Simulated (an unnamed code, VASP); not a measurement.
**Two plane-wave programs on NaF**

```
Na F
1.0
     3.94151    0.00000    0.00000
    -1.97076    3.41345    0.00000
     0.00000    0.00000    4.65590
Na F
2 2
Direct
  0.33333 0.66667 0.93800
  0.66667 0.33333 0.43800
  0.33333 0.66667 0.43800
  0.66667 0.33333 0.93800
```

Alike in both runs: functional PBE; k mesh 11 × 11 × 6; occupations fermi-dirac, width 0.03 eV; no spin polarisation.

The unnamed code relaxed the structure, and its values are those at the end. VASP's run is a single point on that final structure, the one shown.

|  | VASP | unnamed code |
| --- | --- | --- |
| version | VASP 6.6.1 | unnamed code |
| potentials or method | VASP PAW PBE potentials, release 64 (Na_pv, F) | PAW with the unnamed code's default frozen-core files, scalar-relativistic |
| plane-wave cutoff (eV) | 520 | 420 |
| valence electrons in the cell | 28 | 32 |

```csv
,VASP,unnamed code,unnamed code less VASP
pressure (GPa),0.0,0.0,+0.07
```

VASP's potentials hold 28 valence electrons a cell and the unnamed code's 32, so a difference there can come from the potentials and not from the codes.
